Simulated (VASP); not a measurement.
# MgAuI3 (Pm-3m) in VASP: further runs

Runs on MgAuI3. Level: PBE. Tasks: single point, relaxation of cell and atoms.

Everything below comes from runs of VASP 6.6.1. Logs are shortened: lines on timing, memory, paths and dates and some standing lists are left out, and cuts for length are marked.

## (1) The cell of the first run

The structure is cubic, space group Pm-3m (No. 221). The conventional cell has a = 5.672 Å, b = 5.672 Å, c = 5.672 Å, α = 90.00°, β = 90.00°, γ = 90.00°. Within 5.3 Å of Mg (site symmetry m-3m) lie 12 I at 4.01 Å and 8 Au at 4.91 Å. Au (site symmetry m-3m) has 6 I at 2.84 Å within 3.7 Å. I (site symmetry 4/mmm) has 2 Au at 2.84 Å within 3.7 Å.

## (2) Single point, PBE

Contents of INCAR:

```
ALGO = Normal ; EDIFF = 1E-6
ENCUT = 520 ; GGA = PE
ISIF = 2 ; ISMEAR = 0
LASPH = T ; LCHARG = T
LELF = T ; LREAL = F
LVHAR = T ; LWAVE = F
NBANDS = 25 ; NELM = 100
PREC = Accurate ; SIGMA = 0.1
```

Contents of KPOINTS:

```
k-points
0
Gamma
  8 8 8
```

Contents of POSCAR:

```
MgAuI3
1.0
    5.6715478629      0.0000000000      0.0000000000
    0.0000000000      5.6715478629      0.0000000000
    0.0000000000      0.0000000000      5.6715478629
Mg Au I
1 1 3
Direct
    0.5000000000      0.5000000000      0.5000000000
    0.0000000000      0.0000000000      0.0000000000
    0.5000000000      0.0000000000      0.0000000000
    0.0000000000      0.5000000000      0.0000000000
    0.0000000000      0.0000000000      0.5000000000
```

Potentials or basis: VASP PAW PBE potentials, release 64 (Mg, Au, I).

Launch:

```bash
> cat potpaw_PBE.64/Mg/POTCAR potpaw_PBE.64/Au/POTCAR potpaw_PBE.64/I/POTCAR > POTCAR
> mpirun -np 1 vasp_std > vasp.out
```

OUTCAR:

```text
EDIFF = 1E-6
   ENCUT = 520
   GGA = PE
   ISIF = 2
   ISMEAR = 0
   LASPH = T
   LREAL = F
   NELM = 100
   PREC = Accurate

 ion  position               nearest neighbor table
   1  0.500  0.500  0.500-
   2  0.000  0.000  0.000-   3 2.84   4 2.84   5 2.84   5 2.84   4 2.84   3 2.84
   3  0.500  0.000  0.000-   2 2.84   2 2.84
   4  0.000  0.500  0.000-   2 2.84   2 2.84
   5  0.000  0.000  0.500-   2 2.84   2 2.84

  LATTYP: Found a simple cubic cell.
 ALAT       =     5.6715478629

  Lattice vectors:

 A1 = (   5.6715478629,   0.0000000000,   0.0000000000)
 A2 = (   0.0000000000,   5.6715478629,   0.0000000000)
 A3 = (   0.0000000000,   0.0000000000,   5.6715478629)

Analysis of symmetry for initial positions (statically):
=====================================================================
 Subroutine PRICEL returns:
 Original cell was already a primitive cell.

 Routine SETGRP: Setting up the symmetry group for a
 simple cubic supercell.

 Subroutine GETGRP returns: Found 48 space group operations
 (whereof 48 operations were pure point group operations)
 out of a pool of 48 trial point group operations.

The static configuration has the point symmetry O_h .

Analysis of symmetry for dynamics (positions and initial velocities):
=====================================================================
 Subroutine PRICEL returns:
 Original cell was already a primitive cell.

 Routine SETGRP: Setting up the symmetry group for a
 simple cubic supercell.

 Subroutine GETGRP returns: Found 48 space group operations
 (whereof 48 operations were pure point group operations)
 out of a pool of 48 trial point group operations.

The dynamic configuration has the point symmetry O_h .

 Subroutine INISYM returns: Found 48 space group operations
 (whereof 48 operations are pure point group operations),
 and found     1 'primitive' translations

----------------------------------------------------------------------------------------

                                     Primitive cell

  volume of cell :     182.4336

[... 89 lines left out ...]
   LNONCOLLINEAR =      F non collinear calculations
   LSORBIT =      F    spin-orbit coupling
   LASPH  =      T    aspherical Exc in radial PAW
   ENCUT  =  520.0 eV  38.22 Ry    6.18 a.u.  10.55 10.55 10.55*2*pi/ulx,y,z
   NELM   =    100;   NELMIN=  2; NELMDL= -5     # of ELM steps
   EDIFF  = 0.1E-05   stopping-criterion for ELM
   LREAL  =      F    real-space projection
   EDIFFG = 0.1E-04   stopping-criterion for IOM
   NSW    =      0    number of steps for IOM
   IBRION =     -1    ionic relax: 0-MD 1-quasi-New 2-CG
   NFREE  =      0    steps in history (QN), initial steepest desc. (CG)
   ISIF   =      2    stress and relaxation
   ISYM   =      2    0-nonsym 1-usesym 2-fastsym
   POTIM  = 0.5000    time-step for ionic-motion
   TEBEG  =    0.0;   TEEND  =   0.0 temperature during run
   PSTRESS=    0.0 pullay stress
   NELECT =      34.0000    total number of electrons
   NUPDOWN=      -1.0000    fix difference up-down
   EMIN   =  10.00;   EMAX   =-10.00  energy-range for DOS
   EFERMI =   0.00;   METHOD = LEGACY
   ISMEAR =     0;   SIGMA  =   0.10  broadening in eV -4-tet -1-fermi 0-gaus
   EFERMI_NEDOS =   21; number of points for ismear=-14 and -15
   IALGO  =     38    algorithm
   IMIX   =      4    mixing-type and parameters
     AMIX     =   0.40;   BMIX     =  1.00
     AMIX_MAG =   1.60;   BMIX_MAG =  1.00
  volume/ion in A,a.u.               =      36.49       246.22
  Fermi-wavevector in a.u.,A,eV,Ry     =   0.935118  1.767116 11.897544  0.874445
  Thomas-Fermi vector in A             =   2.061992
   LORBIT       =      0    0 simple, 1 ext, 2 COOP (PROOUT), +10 PAW based schemes
   GGA     = PE    functional components
   LHFCALC =     F    Hartree Fock is set to
   AEXX    =    0.0000 exact exchange contribution
   IVDW    =     0    specifies the selected vdW correction
   LEPSILON=     F    determine dielectric tensor
   LRPA    =     F    only Hartree local field effects (RPA)
 non-spin polarized calculation
 Gauss-broadening in eV      SIGMA  =   0.10
  energy-cutoff  :      520.00
  volume of cell :      182.43
 maximum number of plane-waves:      4945
   NGX = 21   NGY = 21   NGZ = 21

 number of electron      34.0000004 magnetization

 Free energy of the ion-electron system (eV)
  ---------------------------------------------------
  ext. energy  EPLUGINS =         0.00000000
  ---------------------------------------------------
  free energy    TOTEN  =        -9.24403357 eV

  energy without entropy =       -9.23149783  energy(sigma->0) =       -9.23776570

 E-fermi :   3.2345     XC(G=0):  -8.2749

 val. band max:        3.2165176280   @ k =   0.2500   0.2500   0.1250
 cond. band min:       3.2403211751   @ k =   0.5000   0.2500   0.2500
 fundamental gap:      0.0238035471
 Fermi energy:         3.2344780614

 k-point     1 :       0.0000    0.0000    0.0000
  band No.  band energies     occupation
      1      -9.9157      2.00000
      2      -9.0012      2.00000
      3      -9.0012      2.00000
      4      -0.7901      2.00000
      5      -0.7901      2.00000
      6      -0.7901      2.00000
[... 661 lines left out ...]
     24       9.2241      0.00000
     25       9.8336      0.00000

 [... further k-points ...]

------------------------ aborting loop because EDIFF is reached ----------------------------------------

  FORCE on cell =-STRESS in cart. coord.  units (eV):
  Direction    XX          YY          ZZ          XY          YZ          ZX
  --------------------------------------------------------------------------------------
  -------------------------------------------------------------------------------------
  Total       -0.0832549     -0.0832549     -0.0832549      0.0000000      0.0000000     -0.0000000
  in kB       -0.7311654     -0.7311654     -0.7311654      0.0000000      0.0000000     -0.0000000
  external PRESSURE =      -0.7311654 kB  Pullay stress =       0.0000000 kB

 VOLUME and BASIS-vectors are now :
 -----------------------------------------------------------------------------
  energy-cutoff  :      520.00
  volume of cell :      182.43
      direct lattice vectors                 reciprocal lattice vectors
     5.671547863  0.000000000  0.000000000     0.176318709  0.000000000  0.000000000
     0.000000000  5.671547863  0.000000000     0.000000000  0.176318709  0.000000000
     0.000000000  0.000000000  5.671547863     0.000000000  0.000000000  0.176318709

 POSITION                                       TOTAL-FORCE (eV/Angst)
 -----------------------------------------------------------------------------------
      2.83577      2.83577      2.83577         0.000000      0.000000      0.000000
      0.00000      0.00000      0.00000         0.000000      0.000000      0.000000
      2.83577      0.00000      0.00000         0.000000      0.000000      0.000000
      0.00000      2.83577      0.00000         0.000000      0.000000      0.000000
      0.00000      0.00000      2.83577         0.000000      0.000000      0.000000
 -----------------------------------------------------------------------------------
    total drift:                               -0.000000      0.000000     -0.000000

  FREE ENERGIE OF THE ION-ELECTRON SYSTEM (eV)
  ---------------------------------------------------
  free  energy   TOTEN  =        -9.2440335745 eV

  energy  without entropy=       -9.2314978335  energy(sigma->0) =       -9.23776570
```

It took 57 s on 1 thread of Intel Xeon 6975P-C (Granite Rapids), shared host; peak memory 0.37 GiB.

What came out:

* Free energy: -9.2440 eV
* Pressure: -0.1 GPa
* Band gap on the k mesh: zero (bands 17 and 18 overlap by 2.51 eV)

Caveat: spin-orbit coupling is left out, which moves the levels of the heavy elements.

## (3) Relaxation of cell and atoms, PBE

This run uses another cell than the first one, of 36.76 Å³/atom.

Contents of INCAR:

```
  PREC = Accurate
  ENCUT = 600
  EDIFF = 1E-6
  ISMEAR = 0
  SIGMA = 0.1
  LREAL = False
  LASPH = True
  NELM = 100
  ALGO = Normal
  ISIF = 3
  LWAVE = False
  LCHARG = False
  GGA = PE
  IBRION = 2
  NSW = 100
  EDIFFG = -0.01
```

Contents of KPOINTS:

```
Automatic mesh
0
Gamma
  8 8 8
```

POSCAR: that of step 2 with these lines changed.

```diff
@@ -2,5 +2,5 @@
 1.0
-    5.6715478629      0.0000000000      0.0000000000
-    0.0000000000      5.6715478629      0.0000000000
-    0.0000000000      0.0000000000      5.6715478629
+    5.6859233704      0.0000000000      0.0000000000
+    0.0000000000      5.6859233704      0.0000000000
+    0.0000000000      0.0000000000      5.6859233704
 Mg Au I
```

Potentials or basis: VASP PAW PBE potentials, release 64 (Mg, Au, I).

Launch:

```bash
> cat potpaw_PBE.64/Mg/POTCAR potpaw_PBE.64/Au/POTCAR potpaw_PBE.64/I/POTCAR > POTCAR
> mpirun -np 1 vasp_std > vasp.out
```

OUTCAR:

```text
PREC = Accurate
   ENCUT = 600
   EDIFF = 1E-6
   ISMEAR = 0
   LREAL = False
   LASPH = True
   NELM = 100
   ISIF = 3
   GGA = PE
   IBRION = 2
   NSW = 100
   EDIFFG = -0.01

 ion  position               nearest neighbor table
   1  0.500  0.500  0.500-
   2  0.000  0.000  0.000-   3 2.84   4 2.84   5 2.84   5 2.84   4 2.84   3 2.84
   3  0.500  0.000  0.000-   2 2.84   2 2.84
   4  0.000  0.500  0.000-   2 2.84   2 2.84
   5  0.000  0.000  0.500-   2 2.84   2 2.84

  LATTYP: Found a simple cubic cell.
 ALAT       =     5.6859233704

  Lattice vectors:

 A1 = (   5.6859233704,   0.0000000000,   0.0000000000)
 A2 = (   0.0000000000,   5.6859233704,   0.0000000000)
 A3 = (   0.0000000000,   0.0000000000,   5.6859233704)

Analysis of symmetry for initial positions (statically):
=====================================================================
 Subroutine PRICEL returns:
 Original cell was already a primitive cell.

 Routine SETGRP: Setting up the symmetry group for a
 simple cubic supercell.

 Subroutine GETGRP returns: Found 48 space group operations
 (whereof 48 operations were pure point group operations)
 out of a pool of 48 trial point group operations.

The static configuration has the point symmetry O_h .

Analysis of symmetry for dynamics (positions and initial velocities):
=====================================================================
 Subroutine PRICEL returns:
 Original cell was already a primitive cell.

 Routine SETGRP: Setting up the symmetry group for a
 simple cubic supercell.

 Subroutine GETGRP returns: Found 48 space group operations
 (whereof 48 operations were pure point group operations)
 out of a pool of 48 trial point group operations.

The dynamic configuration has the point symmetry O_h .
[... 180 lines left out ...]
      2.84296      0.00000      0.00000         0.000000      0.000000      0.000000
      0.00000      2.84296      0.00000         0.000000      0.000000      0.000000
      0.00000      0.00000      2.84296         0.000000      0.000000      0.000000
 -----------------------------------------------------------------------------------
    total drift:                                0.000000      0.000000      0.000000

  FREE ENERGIE OF THE ION-ELECTRON SYSTEM (eV)
  ---------------------------------------------------
  free  energy   TOTEN  =        -9.2424559779 eV

  energy  without entropy=       -9.2298113972  energy(sigma->0) =       -9.23613369

--------------------------------------- Ionic step        2  -------------------------------------------

 number of electron      33.9999997 magnetization

 Free energy of the ion-electron system (eV)
  ---------------------------------------------------
  ext. energy  EPLUGINS =         0.00000000
  ---------------------------------------------------
  free energy    TOTEN  =        -9.24406876 eV

  energy without entropy =       -9.23155011  energy(sigma->0) =       -9.23780943

 E-fermi :   3.2535     XC(G=0):  -8.2828

 val. band max:        3.2350353790   @ k =   0.2500   0.2500   0.1250
 cond. band min:       3.2590843757   @ k =   0.5000   0.2500   0.2500
 fundamental gap:      0.0240489967
 Fermi energy:         3.2535431805

 k-point     1 :       0.0000    0.0000    0.0000
  band No.  band energies     occupation
      1      -9.9068      2.00000
      2      -8.9879      2.00000
      3      -8.9879      2.00000
      4      -0.7817      2.00000
      5      -0.7817      2.00000
      6      -0.7817      2.00000
[... 565 lines left out ...]
     20       6.6642      0.00000
     21       7.1222      0.00000

 [... further k-points ...]

------------------------ aborting loop because EDIFF is reached ----------------------------------------

  FORCE on cell =-STRESS in cart. coord.  units (eV):
  Direction    XX          YY          ZZ          XY          YZ          ZX
  --------------------------------------------------------------------------------------
  -------------------------------------------------------------------------------------
  Total       -0.0197241     -0.0197241     -0.0197241     -0.0000000      0.0000000     -0.0000000
  in kB       -0.1735518     -0.1735518     -0.1735518     -0.0000000      0.0000000     -0.0000000
  external PRESSURE =      -0.1735518 kB  Pullay stress =       0.0000000 kB

 VOLUME and BASIS-vectors are now :
 -----------------------------------------------------------------------------
  energy-cutoff  :      600.00
  volume of cell :      182.09
      direct lattice vectors                 reciprocal lattice vectors
     5.667956625  0.000000000  0.000000000     0.176430426  0.000000000  0.000000000
    -0.000000000  5.667956625  0.000000000    -0.000000000  0.176430426  0.000000000
    -0.000000000 -0.000000000  5.667956625    -0.000000000 -0.000000000  0.176430426

 POSITION                                       TOTAL-FORCE (eV/Angst)
 -----------------------------------------------------------------------------------
      2.83398      2.83398      2.83398        -0.000000      0.000000      0.000000
      0.00000      0.00000      0.00000        -0.000000     -0.000000      0.000000
      2.83398      0.00000      0.00000        -0.000000     -0.000000      0.000000
     -0.00000      2.83398      0.00000         0.000000     -0.000000      0.000000
     -0.00000     -0.00000      2.83398         0.000000      0.000000      0.000000
 -----------------------------------------------------------------------------------
    total drift:                                0.000000      0.000000      0.000000

  FREE ENERGIE OF THE ION-ELECTRON SYSTEM (eV)
  ---------------------------------------------------
  free  energy   TOTEN  =        -9.2440687551 eV

  energy  without entropy=       -9.2315501139  energy(sigma->0) =       -9.23780943

 reached required accuracy - stopping structural energy minimisation
```

CONTCAR:

```text
MgAuI3
   1.00000000000000
     5.6679566248498103    0.0000000000000000    0.0000000000000000
    -0.0000000000000000    5.6679566248498103    0.0000000000000000
    -0.0000000000000000   -0.0000000000000000    5.6679566248498103
  Mg              Au              I
     1     1     3
Direct
     0.5000000000000000    0.5000000000000000    0.5000000000000000
     0.0000000000000000    0.0000000000000000    0.0000000000000000
     0.5000000000000000    0.0000000000000000    0.0000000000000000
     0.0000000000000000    0.5000000000000000    0.0000000000000000
     0.0000000000000000    0.0000000000000000    0.5000000000000000

  0.00000000E+00  0.00000000E+00  0.00000000E+00
  0.00000000E+00  0.00000000E+00  0.00000000E+00
  0.00000000E+00  0.00000000E+00  0.00000000E+00
  0.00000000E+00  0.00000000E+00  0.00000000E+00
  0.00000000E+00  0.00000000E+00  0.00000000E+00
```

Run time: 98 s. Hardware: 1 thread of Intel Xeon 6975P-C (Granite Rapids), shared host; peak memory 0.46 GiB.

What came out:

* Free energy: -9.2441 eV
* Relaxed volume: 36.42 Å³/atom
* Relaxed cell: a = 5.668 Å, b = 5.668 Å, c = 5.668 Å, α = 90.00°, β = 90.00°, γ = 90.00°
* Space group after relaxing (to 0.1 Å): Pm-3m (No. 221)
* Energy gained by relaxing: 0.3 meV/atom
* Ionic steps: 2
* Pressure after relaxing: 0.0 GPa
* Band gap on the k mesh: zero (bands 17 and 18 overlap by 2.52 eV)

The path:
| step | energy change (eV) | largest force (eV/Å) | pressure (GPa) | volume (Å³) |
| --- | --- | --- | --- | --- |
| 1 | 0.0000 | 0.0000 | -0.29 | 183.82 |
| 2 | -0.0016 | 0.0000 | -0.02 | 182.09 |

Final structure:
```
Mg Au I
1.0
     5.66796    0.00000    0.00000
     0.00000    5.66796    0.00000
     0.00000    0.00000    5.66796
Mg Au I
1 1 3
Direct
  0.50000 0.50000 0.50000
  0.00000 0.00000 0.00000
  0.50000 0.00000 0.00000
  0.00000 0.50000 0.00000
  0.00000 0.00000 0.50000
```

Caveat: spin-orbit coupling is left out, which moves the levels of the heavy elements.

(Part 1 of 2 ends here.)

The gap in the log of VASP goes by the Fermi energy; the results here count the filled bands.